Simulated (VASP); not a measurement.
Set up this calculation in VASP 6.6.1, as the native input.

| Property | Result |
| --- | --- |
| Task | single point |
| Functional | PBE |
| Potentials or basis | VASP PAW PBE potentials, release 64 (Ni, Al) |
| Cutoff | 520 eV |
| k mesh | 6 × 7 × 2, shifted |
| Occupations | fermi-dirac, width 0.1 eV |
| Spin | no spin polarisation |
| Dipole correction | no |
| k mesh for the DOS | 9 × 11 × 3 |
| Occupations for the DOS | tetrahedron |
| Further INCAR settings | ALGO = Normal; EDIFF = 1e-06; NBANDS = 15 |

Al2Ni, a slab with vacuum:

```xyz
3
Lattice="2.7815 1.6263 -0.0031 2.7531 -1.5778 -0.0689 1.9179 -0.2348 -12.1688" Properties=species:S:1:pos:R:3 pbc="T T T"
Ni    4.6476   -1.7281  -12.1484
Al    3.7392   -0.0301   -1.2669
Al    3.7502   -0.2050  -11.2553
```

One way to write it, as run:

POSCAR

```
Al2Ni
1.0
    2.7814600000      1.6262960000     -0.0031180000
    2.7531460000     -1.5778260000     -0.0689230000
    1.9179100000     -0.2347560000    -12.1688460000
Ni Al
1 2
Direct
    0.0240090000      0.9722420000      0.9928110000
    0.6291770000      0.6526670000      0.1002560000
    0.3560390000      0.3595930000      0.9227980000
```

INCAR.step1

```
  PREC = Accurate
  ENCUT = 520
  EDIFF = 1E-6
  ISMEAR = -1
  SIGMA = 0.1
  LREAL = F
  LASPH = T
  NELM = 120
  ALGO = Normal
  ISIF = 2
  LWAVE = F
  LCHARG = T
  LMAXMIX = 4
  GGA = PE
  NBANDS = 15
  GGA_COMPAT = F
  NEDOS = 2001
  LORBIT = 11
```

KPOINTS.step1

```
Automatic mesh
0
Gamma
  6 7 2
  0.5 0.5 0
```

INCAR.step2

```
  PREC = Accurate
  ENCUT = 520
  EDIFF = 1E-6
  ISMEAR = -5
  SIGMA = 0.1
  LREAL = F
  LASPH = T
  NELM = 120
  ALGO = Normal
  ISIF = 2
  LWAVE = F
  LCHARG = F
  LMAXMIX = 4
  GGA = PE
  LORBIT = 11
  NBANDS = 15
  NEDOS = 1001
  ICHARG = 11
  GGA_COMPAT = F
```

KPOINTS.step2

```
regular mesh
0
Gamma
  9 11 3
```

Potentials or basis: VASP PAW PBE potentials, release 64 (Ni, Al).

Run with:

```sh
$ cat potpaw_PBE.64/Ni/POTCAR potpaw_PBE.64/Al/POTCAR > POTCAR
$ cp INCAR.step1 INCAR
$ cp KPOINTS.step1 KPOINTS
$ mpirun -np 1 vasp_std > vasp.out
$ cp INCAR.step2 INCAR
$ cp KPOINTS.step2 KPOINTS
$ mpirun -np 1 vasp_std > vasp.out
```

Results of the run:

```json
{
  "Valence electrons inside the program's atomic spheres": "Ni 10.13; Al 0.81, 0.95"
}
```

Caveat: there is no dipole correction, which matters where the two faces differ.

It took 3.5 min on 1 thread of Intel Xeon 8481C (shared host), peak memory 0.38 GiB.
